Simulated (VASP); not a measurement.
# Si15H2C16 (a cell with a defect) in VASP: a series of runs, part 2 of 2

VASP 6.6.1.

## (3) Single point, PBE

File INCAR:

```
ALGO     = Normal         # electronic algorithm
EDIFF    = 1E-6           # SCF threshold, eV
ENCUT    = 520            # plane-wave cutoff, eV
GGA      = PE             # functional
GGA_COMPAT= F            
ISIF     = 2              # what is computed and relaxed
ISMEAR   = -1             # smearing method
LASPH    = T              # aspherical terms in the spheres
LCHARG   = F              # write CHGCAR
LREAL    = Auto         
LWAVE    = F              # write WAVECAR
NBANDS   = 85             # bands
NELM     = 120            # most SCF steps
PREC     = Accurate       # precision mode
SIGMA    = 0.01           # smearing width, eV
```

File KPOINTS:

```
k-points
0
Gamma
  1 1 1
```

File POSCAR:

```
Si15H2C16
1.0
    6.1879230256      0.0000000581      0.0000000000
   -3.0939615631      5.3588985078      0.0000000000
    0.0000000000      0.0000000000     10.1287833594
Si C H
15 16 2
Direct
    0.3374390193      0.1659490021      0.9373944298
   -0.0026779449     -0.0048180951      0.6879341454
    0.0046712557      0.0007066296      0.1904405630
    0.3365668745      0.6652645079      0.9378015444
    0.1620090324      0.8316017721      0.4389942948
   -0.0028533059      0.4978683322      0.6880415100
    0.0048683018      0.5043148582      0.1905550841
    0.8364889851      0.1657933767      0.9379181686
    0.6572032808      0.3298722971      0.4367141443
    0.4997670107     -0.0026950363      0.6873015882
    0.5034872340      0.0017398649      0.1870129009
    0.8377694058      0.6656793694      0.9381156769
    0.6609918239      0.8309252768      0.4369414251
    0.4939843288      0.4955771041      0.6851907276
    0.5114779359      0.5060612717      0.1890876219
    0.3330868391      0.1631912657      0.7498040548
    0.1790578203      0.3405489639      0.2370091113
   -0.0132665957     -0.0192781905      0.5027537921
    0.0044633310      0.0015977945      0.0011225974
    0.3323211764      0.6633780820      0.7504164838
    0.1708044425      0.8368206519      0.2513039700
   -0.0126131665      0.5052301302      0.5032230201
    0.0036417668      0.4993275425      0.0022401349
    0.8339424869      0.1636308236      0.7506201483
    0.6712106162      0.3349820579      0.2499006170
    0.4963573080     -0.0020617866      0.5010017930
    0.5025680780     -0.0005324453      0.0006332301
    0.8329035459      0.6635590683      0.7523052460
    0.6710505051      0.8389465362      0.2494538067
    0.5163903116      0.5098625764      0.5007462465
    0.5040634192      0.5000003259      0.0004515573
    0.0933591227      0.1725980342      0.4640453412
    0.0876276636      0.4161095219      0.4628505847
```

Potentials or basis: VASP PAW PBE potentials, release 64 (Si, C, H).

Started as:

```
cat potpaw_PBE.64/Si/POTCAR potpaw_PBE.64/C/POTCAR potpaw_PBE.64/H/POTCAR > POTCAR
mpirun -np 1 vasp_gam > vasp.out
```

OUTCAR:

```text
EDIFF = 1E-6
   ENCUT = 520
   GGA = PE
   ISIF = 2
   ISMEAR = -1
   LASPH = T
   LREAL = Auto
   NELM = 120
   PREC = Accurate

 ion  position               nearest neighbor table
   1  0.337  0.166  0.937-  27 1.89  19 1.90  16 1.90  31 1.90  11 3.09   8 3.09  10 3.09   4 3.09
                            12 3.09  12 3.09   4 3.10   8 3.10  14 3.11   2 3.12   3 3.12  15 3.13
   2  0.997  0.995  0.688-  18 1.88  24 1.89  28 1.89  16 1.91   5 3.07   6 3.08  14 3.09  10 3.09
                            12 3.09   8 3.09  10 3.10  14 3.10   6 3.11   1 3.12  13 3.12
   3  0.005  0.001  0.190-  21 1.87  17 1.88  29 1.89  19 1.92  15 3.06   5 3.07   7 3.07  11 3.08
                            13 3.10  11 3.10   7 3.12   8 3.12   1 3.12  12 3.12  15 3.13
   4  0.337  0.665  0.938-  31 1.89  20 1.90  23 1.90  27 1.90  12 3.09   1 3.09   8 3.09   8 3.10
                             1 3.10  10 3.10  12 3.10  14 3.10  11 3.10  15 3.11   6 3.12   7 3.12
   5  0.162  0.832  0.439-  18 1.86  22 1.87  26 1.90  21 1.90   3 3.07   7 3.07   9 3.07   2 3.07
                            13 3.09   6 3.09  13 3.10  10 3.10   9 3.11  11 3.14
   6  0.997  0.498  0.688-  22 1.87  28 1.88  24 1.90  20 1.90   2 3.08  12 3.08  14 3.08  10 3.09
                             5 3.09   8 3.09  10 3.10  14 3.11   2 3.11   4 3.12   9 3.13
   7  0.005  0.504  0.191-  17 1.87  21 1.89  25 1.89  23 1.91  15 3.06   5 3.07   3 3.07  11 3.08
                            12 3.10  11 3.11   9 3.11   3 3.12   4 3.12  15 3.13   8 3.14
   8  0.836  0.166  0.938-  19 1.89  24 1.90  27 1.90  23 1.90   1 3.09  12 3.09  11 3.09   4 3.09
                             2 3.09   6 3.09   4 3.10  12 3.10   1 3.10  10 3.11   3 3.12   7 3.14
   9  0.657  0.330  0.437-  30 1.84  25 1.89  22 1.89  26 1.89  15 3.05  14 3.07   5 3.07  11 3.08
                            13 3.09  13 3.10  10 3.10   7 3.11   5 3.11   6 3.13
  10  0.500  0.997  0.687-  26 1.89  16 1.89  20 1.90  24 1.90  13 3.08   2 3.09  14 3.09   6 3.09
                             1 3.09   5 3.10   4 3.10   6 3.10  14 3.10   9 3.10   2 3.10   8 3.11
  11  0.503  0.002  0.187-  29 1.88  27 1.89  25 1.90  21 1.90   9 3.08   7 3.08  13 3.08   3 3.08
                             1 3.09   8 3.09  15 3.09  15 3.10   4 3.10   3 3.10   7 3.11   5 3.14
  12  0.838  0.666  0.938-  28 1.88  23 1.90  31 1.90  19 1.91   6 3.08  15 3.09   4 3.09   2 3.09
                             8 3.09   1 3.09   1 3.09   8 3.10   4 3.10   7 3.10   3 3.12
  13  0.661  0.831  0.437-  30 1.84  18 1.87  26 1.89  29 1.90  15 3.06  11 3.08  10 3.08   9 3.09
                             5 3.09  14 3.09   5 3.10   9 3.10   3 3.10   2 3.12
  14  0.494  0.496  0.685-  30 1.87  20 1.89  16 1.90  28 1.94   9 3.07   6 3.08   2 3.09  10 3.09
                            13 3.09  10 3.10   4 3.10   2 3.10   1 3.11   6 3.11
[... 237 lines left out ...]
  ext. energy  EPLUGINS =         0.00000000
  ---------------------------------------------------
  free energy    TOTEN  =      -219.77845848 eV

  energy without entropy =     -219.77845848  energy(sigma->0) =     -219.77845848

 E-fermi :   8.2575     XC(G=0): -11.0732

 val. band max:        7.9998015034   @ k =   0.0000   0.0000   0.0000
 cond. band min:       8.4935322473   @ k =   0.0000   0.0000   0.0000
 fundamental gap:      0.4937307439
 Fermi energy:         8.2574882509

 k-point     1 :       0.0000    0.0000    0.0000
  band No.  band energies     occupation
      1      -7.6731      2.00000
      2      -6.5305      2.00000
      3      -6.4274      2.00000
      4      -4.4479      2.00000
      5      -4.4009      2.00000
      6      -4.2859      2.00000
[... 67 lines left out ...]
     74      12.3265      0.00000
     75      12.3703      0.00000
 [bands above 75 left out]

------------------------ aborting loop because EDIFF is reached ----------------------------------------

  FORCE on cell =-STRESS in cart. coord.  units (eV):
  Direction    XX          YY          ZZ          XY          YZ          ZX
  --------------------------------------------------------------------------------------
  -------------------------------------------------------------------------------------
  Total       21.2362554     22.2338092    -11.3417539     -2.5099723     -1.7849406     -3.0019883
  in kB      101.3003168    106.0588069    -54.1019705    -11.9729670     -8.5144504    -14.3199618
  external PRESSURE =      51.0857177 kB  Pullay stress =       0.0000000 kB

 VOLUME and BASIS-vectors are now :
 -----------------------------------------------------------------------------
  energy-cutoff  :      520.00
  volume of cell :      335.88
      direct lattice vectors                 reciprocal lattice vectors
     6.187923026  0.000000058  0.000000000     0.161605112  0.093302757  0.000000000
    -3.093961563  5.358898508  0.000000000    -0.000000002  0.186605511  0.000000000
     0.000000000  0.000000000 10.128783359     0.000000000  0.000000000  0.098728541

 POSITION                                       TOTAL-FORCE (eV/Angst)
 -----------------------------------------------------------------------------------
      1.57461      0.88930      9.49467        -0.251961      0.219927      0.626307
      3.09230      5.33308      6.96794         0.093839      0.166238      0.672134
      0.02672      0.00379      1.92893        -0.094806      0.925892      0.411833
      0.02435      3.56508      9.49879         0.026177     -0.080023      0.629942
     -1.57044      4.45647      4.44648         0.348413     -0.049484     -0.084444
      4.62988      2.66803      6.96902         0.248151     -0.182720      0.612267
[... 25 lines left out ...]
      0.04369      0.92494      4.70021        -0.064253     -1.248327      0.458335
     -0.74519      2.22989      4.68811        -0.883525      0.551964      0.408541
 -----------------------------------------------------------------------------------
    total drift:                               -0.051979     -0.015381     -0.022037

  FREE ENERGIE OF THE ION-ELECTRON SYSTEM (eV)
  ---------------------------------------------------
  free  energy   TOTEN  =      -219.7784584755 eV

  energy  without entropy=     -219.7784584755  energy(sigma->0) =     -219.77845848
```

It used 98 s of CPU time on 1 thread of Intel Xeon 8481C, on a shared host.

Results:

```
Free energy   : -219.7785 eV
Pressure      : 5.1 GPa
Largest force : 1.920 eV/Å
```

Forces in eV/Å, atoms in the order of the input:
```
Si  -0.252  0.220  0.626
Si   0.094  0.166  0.672
Si  -0.095  0.926  0.412
Si   0.026 -0.080  0.630
Si   0.348 -0.049 -0.084
Si   0.248 -0.183  0.612
Si   0.627 -0.389  0.575
Si   0.029  0.057  0.647
Si  -0.032 -0.184 -0.082
Si  -0.025 -0.012  0.512
Si  -0.082  0.103  0.499
Si  -0.506 -0.030  1.180
Si  -0.553 -0.124 -0.292
Si  -0.028 -0.159  0.772
Si  -0.985 -0.501  0.388
C   -0.153  0.036 -0.585
C    0.007 -0.099 -1.917
C    0.405  0.890  0.090
C    0.060 -0.221 -0.557
C   -0.178  0.062 -0.574
C   -0.135 -0.273 -0.070
C    0.492 -0.108 -0.052
C   -0.013  0.007 -0.705
C   -0.132  0.087 -0.547
C    0.117  0.085 -0.080
C   -0.163 -0.015 -0.695
C    0.064 -0.056 -0.448
C   -0.209  0.008 -1.306
C    0.363 -0.183  0.000
C    1.224  0.556  0.202
C    0.384  0.157 -0.689
H   -0.064 -1.248  0.458
H   -0.884  0.552  0.409
```

Caveat: the k points lie up to 1.17 Å⁻¹ apart, too coarse for converged energies, forces and pressures.
